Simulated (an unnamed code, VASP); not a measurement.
## Al3Cu in VASP and in the unnamed code

INCAR

```
SYSTEM = Al3Cu
PREC = Accurate
ENCUT = 520
EDIFF = 1E-6
ISMEAR = 0
SIGMA = 0.15
LREAL = .FALSE.
LASPH = .TRUE.
NELM = 80
ALGO = Fast
ISIF = 2
LWAVE = .FALSE.
LCHARG = .TRUE.
GGA = PS
LELF = .TRUE.
LVHAR = .TRUE.
NBANDS = 18
```

File KPOINTS:

```
Automatic mesh
0
G
  18 18 8
  0 0 0
```

POSCAR

```
Al3Cu
1.0
    2.8580248249      0.0000000000      0.0000000000
    0.0000000000      2.8580248249      0.0000000000
    0.0000000000      0.0000000000      7.1918578126
Al Cu
3 1
Direct
    0.0000000000      0.0000000000      0.5000000000
    0.5000000000      0.5000000000      0.2206884206
    0.5000000000      0.5000000000      0.7793115794
    0.0000000000      0.0000000000      0.0000000000
```

Input for the unnamed code:

```yaml
crystal:
  lattice:
    - [2.8580248249, 0.0, 0.0]
    - [0.0, 2.8580248249, 0.0]
    - [0.0, 0.0, 7.1918578126]
  atoms:
    - { symbol: Al, position: [0.0, 0.0, 0.5] }
    - { symbol: Al, position: [0.5, 0.5, 0.2206884206] }
    - { symbol: Al, position: [0.5, 0.5, 0.7793115794] }
    - { symbol: Cu, position: [0.0, 0.0, 0.0] }
basis:
  ecutwfc: 420
kpoints:
  mp_grid: { grid: [18, 18, 8] }
hamiltonian:
  xc: pbesol
scf:
  occupations: { method: gaussian, width: 0.15 }
output:
  forces: true
  stress: true
  eigenvalues: true
```

Alike in both runs: task single point; functional PBEsol; k mesh 18 × 18 × 8; occupations gaussian, width 0.15 eV; no spin polarisation.

|  | VASP | unnamed code |
| --- | --- | --- |
| version | VASP 6.6.1 | unnamed code |
| potentials or method | VASP PAW PBE potentials, release 64 (Al, Cu) | scalar-relativistic, plane waves, PAW |
| plane-wave cutoff (eV) | 520 | 420 |
| valence electrons in the cell | 20 | 28 |

|  | VASP | unnamed code | unnamed code less VASP |
| --- | --- | --- | --- |
| gap on the k mesh at the Fermi level (eV) | none | none | - |
| pressure (GPa) | 0.2 | 0.2 | +0.02 |
| traceless stress, the component that is largest in VASP (GPa) | 5.17 | 5.23 | +0.061 |
| rms of the force components (eV/Å) | 0.003 | 0.005 | +0.0020 |

VASP's potentials were made for PBE, not for PBEsol. Atom by atom the forces differ by 0.007 eV/Å (rms over components). A gap of «none» marks a metal or a gap that the smearing closes. VASP's potentials hold 20 valence electrons a cell and the unnamed code's 28, so a difference there can come from the potentials and not from the codes.

Cost of the runs:

- unnamed code: 29 s of wall time on 1 thread of an Arm Neoverse N1, started by `dft run input.yaml --threads 1 --pin off --max-ram 2560MiB --backend cpu --events-out ev --progress --plain --runs-dir out`.

Each time is that of a single run on a host shared with other jobs, which can slow it. A run may also have computed things that aren't shown. The unnamed code was a development build.
